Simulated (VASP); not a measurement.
# Ni (P6_3/mmc) in VASP: further runs, part 2 of 2

VASP 6.6.1. Earlier steps stand in the parts before.

## Step 3: Single point, r2SCAN, collinear spin, ferromagnetic start

This run uses another cell than the first one, of 22.43 Å³/atom, 2.139 times its volume.

File POSCAR:

```
Ni
1.0
    3.1529055913      0.0000000000      0.0000000000
   -1.5764527957      2.7304963378      0.0000000000
    0.0000000000      0.0000000000      5.2108148701
Ni
2
Direct
    0.3333333333      0.6666666667      0.2500000000
    0.6666666667      0.3333333333      0.7500000000
```

File INCAR.step1:

```
ALGO = Normal
EDIFF = 1E-4
ENCUT = 520
GGA = PE
ISMEAR = 0
ISPIN = 2
LASPH = T
LCHARG = F
LMAXMIX = 4
LREAL = F
LWAVE = T
MAGMOM = 2 2
NBANDS = 21
NELM = 150
PREC = Accurate
SIGMA = 0.1
```

File INCAR.step2:

```
ALGO = Normal
EDIFF = 1E-6
ENCUT = 520
ISIF = 2
ISMEAR = 0
ISPIN = 2
ISTART = 1
LASPH = T
LCHARG = F
LMAXMIX = 4
LMIXTAU = T
LORBIT = 11
LREAL = F
LWAVE = F
MAGMOM = 2 2
METAGGA = R2SCAN
NBANDS = 21
NELM = 150
PREC = Accurate
SIGMA = 0.1
```

File KPOINTS:

```
k-points
0
Gamma
  6 6 4
```

Potentials or basis: VASP PAW PBE potentials, release 64 (Ni).

Launch:

```bash
> cat potpaw_PBE.64/Ni/POTCAR > POTCAR
> cp INCAR.step1 INCAR
> mpirun -np 1 vasp_std > vasp.out
> cp INCAR.step2 INCAR
> mpirun -np 1 vasp_std > vasp.out
```

OUTCAR:

```text
EDIFF = 1E-6
   ENCUT = 520
   ISIF = 2
   ISMEAR = 0
   ISPIN = 2
   ISTART = 1
   LASPH = T
   LORBIT = 11
   LREAL = F
   METAGGA = R2SCAN
   NELM = 150
   PREC = Accurate

 ion  position               nearest neighbor table
   1  0.333  0.667  0.250-
   2  0.667  0.333  0.750-

  LATTYP: Found a hexagonal cell.
 ALAT       =     3.1529055913
 C/A-ratio  =     1.6527024737

  Lattice vectors:

 A1 = (   3.1529055913,   0.0000000000,   0.0000000000)
 A2 = (  -1.5764527957,   2.7304963378,   0.0000000000)
 A3 = (   0.0000000000,   0.0000000000,   5.2108148701)

Analysis of symmetry for initial positions (statically):
=====================================================================
 Subroutine PRICEL returns:
 Original cell was already a primitive cell.

 Routine SETGRP: Setting up the symmetry group for a
 hexagonal supercell.
[... 696 lines left out ...]

 k-point     1 :       0.0000    0.0000    0.0000
  band No.  band energies     occupation
      1      -3.2087      1.00000
      2       0.3322      1.00000
      3       1.7081      1.00000
      4       1.7695      1.00000
      5       1.7696      1.00000
      6       1.8596      1.00000
[... 493 lines left out ...]
     20      18.5246      0.00000
     21      19.7303      0.00000

------------------------ aborting loop because EDIFF is reached ----------------------------------------

  FORCE on cell =-STRESS in cart. coord.  units (eV):
  Direction    XX          YY          ZZ          XY          YZ          ZX
  --------------------------------------------------------------------------------------
  -------------------------------------------------------------------------------------
  Total       -7.0747016     -7.0747016     -7.0306056      0.0000000     -0.0000000      0.0000000
  in kB     -252.6739682   -252.6739682   -251.0990722      0.0000000     -0.0000000      0.0000000
  external PRESSURE =    -252.1490029 kB  Pullay stress =       0.0000000 kB

 VOLUME and BASIS-vectors are now :
 -----------------------------------------------------------------------------
  energy-cutoff  :      520.00
  volume of cell :       44.86
      direct lattice vectors                 reciprocal lattice vectors
     3.152905591  0.000000000  0.000000000     0.317167759  0.183116891  0.000000000
    -1.576452796  2.730496338  0.000000000     0.000000000  0.366233782  0.000000000
     0.000000000  0.000000000  5.210814870     0.000000000  0.000000000  0.191908564

 POSITION                                       TOTAL-FORCE (eV/Angst)
 -----------------------------------------------------------------------------------
     -0.00000      1.82033      1.30270        -0.000000     -0.000000      0.000000
      1.57645      0.91017      3.90811         0.000000      0.000000      0.000000
 -----------------------------------------------------------------------------------
    total drift:                               -0.000000      0.000000     -0.000000

  FREE ENERGIE OF THE ION-ELECTRON SYSTEM (eV)
  ---------------------------------------------------
  free  energy   TOTEN  =       -19.7391877571 eV

  energy  without entropy=      -19.6889691604  energy(sigma->0) =      -19.71407846

 total charge

# of ion       s       p       d       tot
------------------------------------------
    1        0.317   0.133   8.277   8.726
    2        0.317   0.133   8.277   8.726
--------------------------------------------------
tot          0.634   0.265  16.553  17.453

 magnetization (x)

# of ion       s       p       d       tot
------------------------------------------
    1       -0.008  -0.020   0.970   0.941
    2       -0.008  -0.020   0.970   0.941
--------------------------------------------------
tot         -0.017  -0.041   1.940   1.882
```

OUTCAR.step1:

```text
EDIFF = 1E-4
   ENCUT = 520
   GGA = PE
   ISMEAR = 0
   ISPIN = 2
[... 1247 lines left out ...]
 -----------------------------------------------------------------------------------
     -0.00000      1.82033      1.30270        -0.000000     -0.000000      0.000000
      1.57645      0.91017      3.90811         0.000000      0.000000      0.000000
 -----------------------------------------------------------------------------------
    total drift:                               -0.000000      0.000000     -0.000000

  FREE ENERGIE OF THE ION-ELECTRON SYSTEM (eV)
  ---------------------------------------------------
  free  energy   TOTEN  =        -7.4272367344 eV

  energy  without entropy=       -7.3752450709  energy(sigma->0) =       -7.40124090
```

It took 90 s on 1 thread of Intel Xeon 6975P-C (Granite Rapids), shared host; peak memory 0.19 GiB.

What came out:

```yaml
Free_energy: -19.7392 eV
Pressure: -25.2 GPa
Net_moment: 1.69 μB per cell
Site_moments: Ni +0.94 μB
Valence_electrons_inside_the_program's_atomic_spheres: Ni 8.73
```

Levels at points of the mesh, in eV from the Fermi level:
Spin up:
```
           k point  band 8  band 9  band 10  band 11  band 12  band 13  band 14  band 15
(0.00, 0.00, 0.00)   -1.61   -1.61    -1.32    -1.32     0.72     1.89    15.05    15.05
(0.50, 0.00, 0.00)   -1.27   -1.22    -1.19     0.65     1.05     5.81     6.02     6.66
(0.00, 0.00, 0.50)   -1.78   -1.41    -1.41    -1.41    -1.41     8.65     8.65    16.24
(0.50, 0.00, 0.50)   -1.31   -1.20    -1.20     1.49     1.49     2.92     2.92    11.63
```
Spin down:
| k point | band 6 | band 7 | band 8 | band 9 | band 10 | band 11 | band 12 | band 13 |
| --- | --- | --- | --- | --- | --- | --- | --- | --- |
| (0.00, 0.00, 0.00) | -0.47 | -0.47 | -0.29 | -0.29 | 0.05 | 0.05 | 0.47 | 2.42 |
| (0.50, 0.00, 0.00) | -0.56 | -0.48 | 0.08 | 0.10 | 0.12 | 0.93 | 1.55 | 5.81 |
| (0.00, 0.00, 0.50) | -0.58 | -0.58 | -0.58 | -0.06 | -0.06 | -0.06 | -0.06 | 8.75 |
| (0.50, 0.00, 0.50) | -0.26 | -0.06 | -0.06 | 0.11 | 0.11 | 1.36 | 1.36 | 3.29 |

Caveat: the k points lie up to 0.38 Å⁻¹ apart; the PAW data sets were made with another functional, which shifts forces and pressure a little.
